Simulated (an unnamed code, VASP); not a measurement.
## Ti: VASP beside the unnamed code

```
Ti
1.0
     2.95000    0.00000    0.02581
    -1.47500    2.55477   -0.01291
     0.04100    0.00000    4.68600
Ti
2
Cartesian
  0.0103 1.7032 1.1715
  1.5058 0.8516 3.5274
```

Change from the starting cell: strain +0.0175 x Voigt [0, 0, 0, 0, 1, 0], atoms carried along.

Alike in both runs: task single point; functional r2SCAN; k mesh 18 × 18 × 10; occupations fermi-dirac, width 0.02 eV; no spin polarisation.

```csv
,VASP,unnamed code
version,VASP 6.6.1,unnamed code
potentials or method,"VASP PAW PBE potentials, release 64 (Ti_sv)","scalar-relativistic, plane waves, PAW"
plane-wave cutoff (eV),520,500
valence electrons in the cell,24,24
```

```csv
,VASP,unnamed code,unnamed code less VASP
gap on the k mesh at the Fermi level (eV),none,none,-
pressure (GPa),-1.9,-2.3,-0.34
"traceless stress, the component that is largest in VASP (GPa)",-0.91,-0.91,+0.003
```

VASP's potentials were made for PBE, not for r2SCAN. A gap of «none» marks a metal or a gap that the smearing closes.

Time and hardware:

|  | VASP | unnamed code |
| --- | --- | --- |
| wall time | not given | 95 s |
| run on | 1 core | 1 thread |
| processor | Intel Xeon 6975P-C (Granite Rapids) | Intel Xeon at 2.5 GHz (Skylake/Cascade Lake) |
| launch command | `mpirun -np 1 vasp_std > vasp.out` | `dft run input.yaml --threads 1 --pin off --max-ram 2560MiB --backend cpu --events-out ev --progress --plain --runs-dir out` |

Each run was timed once on a shared host, so it is rough. A run may also have computed things that aren't shown. The unnamed code was a development build. These times show the scale of the cost.
